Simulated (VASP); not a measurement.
# Dy3Br (P4/mmm) in VASP: relaxation of cell and atoms with PBE

Aim: the relaxation of cell and atoms of Dy3Br with PBE.

Program: VASP 6.6.1. These are calculated values, not measurements. Logs are shortened: lines on timing, memory, paths and dates and some standing lists are left out, and cuts for length are marked.

## (1) The cell of the first run

It takes space group P4/mmm (No. 123, tetragonal). The conventional cell has a = 4.918 Å, b = 4.918 Å, c = 4.782 Å, α = 90.00°, β = 90.00°, γ = 90.00°. Within 4.5 Å of Dy (site symmetry 4/mmm) lie 8 Dy at 3.43 Å and 4 Br at 3.48 Å. Dy (site symmetry mmm) has 8 Dy at 3.43 to 3.48 Å and 4 Br at 3.43 Å within 4.5 Å. Within 4.5 Å of Br (site symmetry 4/mmm) lie 12 Dy at 3.43 to 3.48 Å.

The cell was generated, and may not be a known phase.

## (2) Relaxation of cell and atoms, PBE

File INCAR:

```
SYSTEM = Dy3Br
PREC = Accurate
ENCUT = 500
EDIFF = 1E-7
ISMEAR = 0
SIGMA = 0.1
LREAL = .FALSE.
LASPH = .TRUE.
NELM = 200
ALGO = Normal
ISIF = 3
LWAVE = .FALSE.
LCHARG = .FALSE.
GGA = PE
IBRION = 2
NSW = 100
EDIFFG = -0.01
GGA_COMPAT = .FALSE.
NELMIN = 4
LMAXMIX = 6
```

File KPOINTS:

```
Automatic mesh
0
G
  10 10 10
  0 0 0
```

File POSCAR:

```
Dy3Br
1.0
    4.9176200900      0.0000000000      0.0000000000
    0.0000000000      4.9176200900      0.0000000000
    0.0000000000      0.0000000000      4.7821894793
Dy Br
3 1
Direct
    0.5000000000      0.5000000000      0.0000000000
    0.5000000000      0.0000000000      0.5000000000
    0.0000000000      0.5000000000      0.5000000000
    0.0000000000      0.0000000000      0.0000000000
```

Potentials or basis: VASP PAW PBE potentials, release 64 (Dy_3, Br), 4f in core.

The run is started by

```
> cat potpaw_PBE.64/Dy_3/POTCAR potpaw_PBE.64/Br/POTCAR > POTCAR
> mpirun -np 1 vasp_std > vasp.out
```

OUTCAR:

```text
SYSTEM = Dy3Br
   PREC = Accurate
   ENCUT = 500
   EDIFF = 1E-7
   ISMEAR = 0
   LREAL = .FALSE.
   LASPH = .TRUE.
   NELM = 200
   ISIF = 3
   GGA = PE
   IBRION = 2
   NSW = 100
   EDIFFG = -0.01
   NELMIN = 4

 ion  position               nearest neighbor table
   1  0.500  0.500  0.000-   2 3.43   3 3.43   2 3.43   3 3.43   2 3.43   2 3.43   3 3.43   3 3.43

   2  0.500  0.000  0.500-   1 3.43   1 3.43   1 3.43   1 3.43   3 3.48   3 3.48   3 3.48   3 3.48

   3  0.000  0.500  0.500-   1 3.43   1 3.43   1 3.43   1 3.43   2 3.48   2 3.48   2 3.48   2 3.48

   4  0.000  0.000  0.000-

  LATTYP: Found a simple tetragonal cell.
 ALAT       =     4.9176200900
 C/A-ratio  =     0.9724601315

  Lattice vectors:

 A1 = (   4.9176200900,   0.0000000000,   0.0000000000)
 A2 = (   0.0000000000,   4.9176200900,   0.0000000000)
 A3 = (   0.0000000000,   0.0000000000,   4.7821894793)

Analysis of symmetry for initial positions (statically):
=====================================================================
 Subroutine PRICEL returns:
 Original cell was already a primitive cell.

 Routine SETGRP: Setting up the symmetry group for a
 simple tetragonal supercell.

 Subroutine GETGRP returns: Found 16 space group operations
 (whereof 16 operations were pure point group operations)
 out of a pool of 16 trial point group operations.

The static configuration has the point symmetry D_4h.

Analysis of symmetry for dynamics (positions and initial velocities):
=====================================================================
 Subroutine PRICEL returns:
 Original cell was already a primitive cell.

 Routine SETGRP: Setting up the symmetry group for a
 simple tetragonal supercell.

 Subroutine GETGRP returns: Found 16 space group operations
 (whereof 16 operations were pure point group operations)
 out of a pool of 16 trial point group operations.

The dynamic configuration has the point symmetry D_4h.

 Subroutine INISYM returns: Found 16 space group operations
 (whereof 16 operations are pure point group operations),
 and found     1 'primitive' translations

----------------------------------------------------------------------------------------

                                     Primitive cell

  volume of cell :     115.6476

  direct lattice vectors                    reciprocal lattice vectors
     4.917620090  0.000000000  0.000000000     0.203350397  0.000000000  0.000000000
     0.000000000  4.917620090  0.000000000     0.000000000  0.203350397  0.000000000
     0.000000000  0.000000000  4.782189479     0.000000000  0.000000000  0.209109238

  length of vectors
     4.917620090  4.917620090  4.782189479     0.203350397  0.203350397  0.209109238

  position of ions in fractional coordinates (direct lattice)
     0.500000000  0.500000000  0.000000000
     0.500000000  0.000000000  0.500000000
     0.000000000  0.500000000  0.500000000
     0.000000000  0.000000000  0.000000000

  ion indices of the primitive-cell ions
   primitive index   ion index
                 1           1
                 2           2
                 3           3
                 4           4

----------------------------------------------------------------------------------------

 KPOINTS: Automatic mesh

Automatic generation of k-mesh.
 Grid dimensions read from file:
 generate k-points for:   10   10   10

 Generating k-lattice:
[... 57 lines left out ...]
   LNONCOLLINEAR =      F non collinear calculations
   LSORBIT =      F    spin-orbit coupling
   LASPH  =      T    aspherical Exc in radial PAW
   ENCUT  =  500.0 eV  36.75 Ry    6.06 a.u.   8.97  8.97  8.72*2*pi/ulx,y,z
   NELM   =    200;   NELMIN=  4; NELMDL= -5     # of ELM steps
   EDIFF  = 0.1E-06   stopping-criterion for ELM
   LREAL  =      F    real-space projection
   EDIFFG = -.1E-01   stopping-criterion for IOM
   NSW    =    100    number of steps for IOM
   IBRION =      2    ionic relax: 0-MD 1-quasi-New 2-CG
   NFREE  =      1    steps in history (QN), initial steepest desc. (CG)
   ISIF   =      3    stress and relaxation
   ISYM   =      2    0-nonsym 1-usesym 2-fastsym
   POTIM  = 0.5000    time-step for ionic-motion
   TEBEG  =    0.0;   TEEND  =   0.0 temperature during run
   PSTRESS=    0.0 pullay stress
   NELECT =      34.0000    total number of electrons
   NUPDOWN=      -1.0000    fix difference up-down
   EMIN   =  10.00;   EMAX   =-10.00  energy-range for DOS
   EFERMI =   0.00;   METHOD = LEGACY
   ISMEAR =     0;   SIGMA  =   0.10  broadening in eV -4-tet -1-fermi 0-gaus
   EFERMI_NEDOS =   21; number of points for ismear=-14 and -15
   IALGO  =     38    algorithm
   IMIX   =      4    mixing-type and parameters
     AMIX     =   0.40;   BMIX     =  1.00
     AMIX_MAG =   1.60;   BMIX_MAG =  1.00
  volume/ion in A,a.u.               =      28.91       195.11
  Fermi-wavevector in a.u.,A,eV,Ry     =   1.088568  2.057095 16.122635  1.184980
  Thomas-Fermi vector in A             =   2.224752
   LORBIT       =      0    0 simple, 1 ext, 2 COOP (PROOUT), +10 PAW based schemes
   GGA     = PE    functional components
   LHFCALC =     F    Hartree Fock is set to
   AEXX    =    0.0000 exact exchange contribution
   IVDW    =     0    specifies the selected vdW correction
   LEPSILON=     F    determine dielectric tensor
   LRPA    =     F    only Hartree local field effects (RPA)
 conjugate gradient relaxation of ions
 non-spin polarized calculation
 Gauss-broadening in eV      SIGMA  =   0.10
  energy-cutoff  :      500.00
  volume of cell :      115.65
 maximum number of plane-waves:      2980
 NGX is ok and might be reduce to    36
   NGX = 17   NGY = 17   NGZ = 17

--------------------------------------- Ionic step        1  -------------------------------------------

 number of electron      34.0000001 magnetization

 Free energy of the ion-electron system (eV)
  ---------------------------------------------------
  ext. energy  EPLUGINS =         0.00000000
  ---------------------------------------------------
  free energy    TOTEN  =       -15.29920656 eV

  energy without entropy =      -15.27136316  energy(sigma->0) =      -15.28528486

------------------------ aborting loop because EDIFF is reached ----------------------------------------

  FORCE on cell =-STRESS in cart. coord.  units (eV):
  Direction    XX          YY          ZZ          XY          YZ          ZX
  --------------------------------------------------------------------------------------
  -------------------------------------------------------------------------------------
  Total        0.1840552      0.1840552      0.1610824      0.0000000      0.0000000      0.0000000
  in kB        2.5498929      2.5498929      2.2316284      0.0000000      0.0000000      0.0000000
  external PRESSURE =       2.4438047 kB  Pullay stress =       0.0000000 kB

 VOLUME and BASIS-vectors are now :
 -----------------------------------------------------------------------------
  energy-cutoff  :      500.00
  volume of cell :      115.65
      direct lattice vectors                 reciprocal lattice vectors
     4.917620090  0.000000000  0.000000000     0.203350397  0.000000000  0.000000000
     0.000000000  4.917620090  0.000000000     0.000000000  0.203350397  0.000000000
     0.000000000  0.000000000  4.782189479     0.000000000  0.000000000  0.209109238

 POSITION                                       TOTAL-FORCE (eV/Angst)
 -----------------------------------------------------------------------------------
      2.45881      2.45881      0.00000         0.000000      0.000000      0.000000
      2.45881      0.00000      2.39109         0.000000      0.000000      0.000000
      0.00000      2.45881      2.39109         0.000000      0.000000      0.000000
      0.00000      0.00000      0.00000         0.000000      0.000000      0.000000
 -----------------------------------------------------------------------------------
    total drift:                                0.000000      0.000000      0.000000

  FREE ENERGIE OF THE ION-ELECTRON SYSTEM (eV)
  ---------------------------------------------------
  free  energy   TOTEN  =       -15.2992065570 eV

  energy  without entropy=      -15.2713631585  energy(sigma->0) =      -15.28528486

--------------------------------------- Ionic step        2  -------------------------------------------

 number of electron      34.0000001 magnetization

 Free energy of the ion-electron system (eV)
  ---------------------------------------------------
  ext. energy  EPLUGINS =         0.00000000
  ---------------------------------------------------
  free energy    TOTEN  =       -15.29984406 eV

  energy without entropy =      -15.27156226  energy(sigma->0) =      -15.28570316

 E-fermi :   4.0975     XC(G=0):  -9.8843

 val. band max:        4.0967181754   @ k =   0.5000   0.4000   0.5000
 cond. band min:       4.0987630809   @ k =   0.3000   0.0000   0.0000
 fundamental gap:      0.0020449055
 Fermi energy:         4.0974560988

 k-point     1 :       0.0000    0.0000    0.0000
  band No.  band energies     occupation
      1     -19.7767      2.00000
      2     -19.7726      2.00000
      3     -19.7726      2.00000
      4     -19.5165      2.00000
      5     -19.4855      2.00000
      6     -19.4855      2.00000
[... 565 lines left out ...]
     20       3.8019      1.99997
     21       6.3172      0.00000

 [... further k-points ...]
[... 5 lines left out ...]
  --------------------------------------------------------------------------------------
  -------------------------------------------------------------------------------------
  Total        0.0346927      0.0346927      0.0044355      0.0000000      0.0000000     -0.0000000
  in kB        0.4775768      0.4775768      0.0610580      0.0000000      0.0000000     -0.0000000
  external PRESSURE =       0.3387372 kB  Pullay stress =       0.0000000 kB

 VOLUME and BASIS-vectors are now :
 -----------------------------------------------------------------------------
  energy-cutoff  :      500.00
  volume of cell :      116.39
      direct lattice vectors                 reciprocal lattice vectors
     4.928536360  0.000000000  0.000000000     0.202899994 -0.000000000  0.000000000
     0.000000000  4.928536360  0.000000000     0.000000000  0.202899994 -0.000000000
    -0.000000000  0.000000000  4.791480127    -0.000000000 -0.000000000  0.208703777

 POSITION                                       TOTAL-FORCE (eV/Angst)
 -----------------------------------------------------------------------------------
      2.46427      2.46427      0.00000         0.000000     -0.000000      0.000000
      2.46427      0.00000      2.39574         0.000000     -0.000000      0.000000
     -0.00000      2.46427      2.39574        -0.000000      0.000000      0.000000
      0.00000      0.00000      0.00000         0.000000     -0.000000      0.000000
 -----------------------------------------------------------------------------------
    total drift:                                0.000000      0.000000      0.000000

  FREE ENERGIE OF THE ION-ELECTRON SYSTEM (eV)
  ---------------------------------------------------
  free  energy   TOTEN  =       -15.2998440590 eV

  energy  without entropy=      -15.2715622560  energy(sigma->0) =      -15.28570316

 reached required accuracy - stopping structural energy minimisation
```

Run time: 6.9 min. Hardware: 1 thread of Intel Xeon Platinum 8488C (Sapphire Rapids), shared host; peak memory 0.41 GiB.

Results:

* Free energy: -15.2998 eV
* Relaxed volume: 29.10 Å³/atom
* Relaxed cell: a = 4.929 Å, b = 4.929 Å, c = 4.791 Å, α = 90.00°, β = 90.00°, γ = 90.00°
* Space group after relaxing (to 0.1 Å): P4/mmm (No. 123)
* Energy gained by relaxing: 0.2 meV/atom
* Ionic steps: 2
* Pressure after relaxing: 0.0 GPa
* Band gap on the k mesh: zero (bands 17 and 18 overlap by 1.36 eV)

The path:
```
step  energy change (eV)  largest force (eV/Å)  pressure (GPa)  volume (Å³)
   1              0.0000                0.0000            0.24       115.65
   2             -0.0006                0.0000            0.03       116.39
```

Final structure:
```cif
data_structure
_symmetry_space_group_name_H-M 'P 1'
_symmetry_Int_Tables_number 1
_cell_length_a 4.9285
_cell_length_b 4.9285
_cell_length_c 4.7915
_cell_angle_alpha 90.000
_cell_angle_beta 90.000
_cell_angle_gamma 90.000
_cell_volume 116.39
loop_
_atom_site_label
_atom_site_type_symbol
_atom_site_fract_x
_atom_site_fract_y
_atom_site_fract_z
_atom_site_occupancy
Dy1 Dy 0.50000 0.50000 0.00000 1
Dy2 Dy 0.50000 0.00000 0.50000 1
Dy3 Dy 0.00000 0.50000 0.50000 1
Br1 Br 0.00000 0.00000 0.00000 1
```

Caveat: spin-orbit coupling is left out, which moves the levels of the heavy elements; the 4f electrons are frozen in the core, so they carry no moment and show no levels; the run has no spin polarisation.
